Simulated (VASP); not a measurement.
CaO:

```
CELL_PARAMETERS angstrom
0.00000 2.40356 2.40356
2.40356 0.00000 2.40356
2.40356 2.40356 0.00000
ATOMIC_POSITIONS crystal
Ca 0.00000 0.00000 0.00000
O 0.50000 0.50000 0.50000
```

Base run:

```yaml
Program: VASP 6.6.1
Functional: PBEsol
Potentials_or_basis: VASP PAW PBE potentials, release 64 (Ca_sv, O)
Cutoff: 600 eV
k_mesh: 8 × 8 × 8
Occupations: gaussian, width 0.1 eV
Spin: no spin polarisation
```

Its results: band gap on the k mesh 3.54 eV (least direct gap 3.91 eV); pressure -2.3 GPa.

Question: The run is repeated on the same cell with these changes: functional from PBEsol to BLYP. What comes out?

Answer: Band gap on the k mesh 3.73 eV (least direct gap 4.10 eV); pressure 4.9 GPa.

BLYP binds less tightly than PBEsol, so the same cell stands under more pressure.

Caveats: the PAW data sets were made with another functional, which shifts forces and pressure a little; the cell stands under pressure (at least some runs).

A k mesh can miss the band edges.

Wall-clock times with 2 atoms in the input: PBEsol single point, 16 s; BLYP single point, 21 s. They ran on one MPI rank of Intel Xeon Platinum 8259CL (Skylake/Cascade Lake). Launch command: `mpirun -np 1 vasp_std > vasp.out`. Each time covers all that its run computed. The hosts were shared with other jobs.
